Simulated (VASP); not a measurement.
Mo2H3: single point with PBE

Mo2H3:

```
H Mo
1.0
     3.46567    0.00000    0.00000
     0.00000    3.46567    0.00000
     0.00000    0.00000    3.46567
H Mo
3 2
Direct
  0.50000 0.00000 0.00000
  0.00000 0.50000 0.00000
  0.00000 0.00000 0.50000
  0.50000 0.50000 0.50000
  0.00000 0.00000 0.00000
```

The cell was generated, and may not be a known phase.

```yaml
Program: VASP 6.6.1
Task: single point
Functional: PBE
Potentials_or_basis: VASP PAW PBE potentials, release 64 (H, Mo_sv)
Cutoff: 520 eV
k_mesh: 12 × 12 × 12
Occupations: gaussian, width 0.1 eV
Spin: no spin polarisation
```

```yaml
Pressure: 0.3 GPa
Band_gap_on_the_k_mesh: zero (an odd number of electrons rules out a gap without spin polarisation)
```

Levels at points of the mesh, in eV from the Fermi level:
| k point | band 12 | band 13 | band 14 | band 15 | band 16 | band 17 | band 18 | band 19 |
| --- | --- | --- | --- | --- | --- | --- | --- | --- |
| (0.00, 0.00, 0.00) | -1.46 | -1.46 | -1.46 | -0.45 | -0.45 | 2.28 | 2.28 | 2.28 |
| (0.50, 0.00, 0.00) | -2.34 | -1.22 | -1.22 | -1.09 | -1.09 | 0.13 | 0.20 | 0.85 |
| (0.50, 0.50, 0.00) | -4.75 | -3.09 | -3.09 | -0.41 | 0.28 | 0.68 | 1.14 | 2.79 |
| (0.50, 0.50, 0.50) | -3.10 | -3.10 | -3.10 | 0.35 | 0.35 | 1.24 | 1.24 | 2.72 |

It took 29 s on 1 thread of Intel Xeon 8481C (shared host), peak memory 0.2 GiB.

Caveat: an odd number of electrons without spin polarisation forces a metal; a magnetic or distorted state may lie lower.
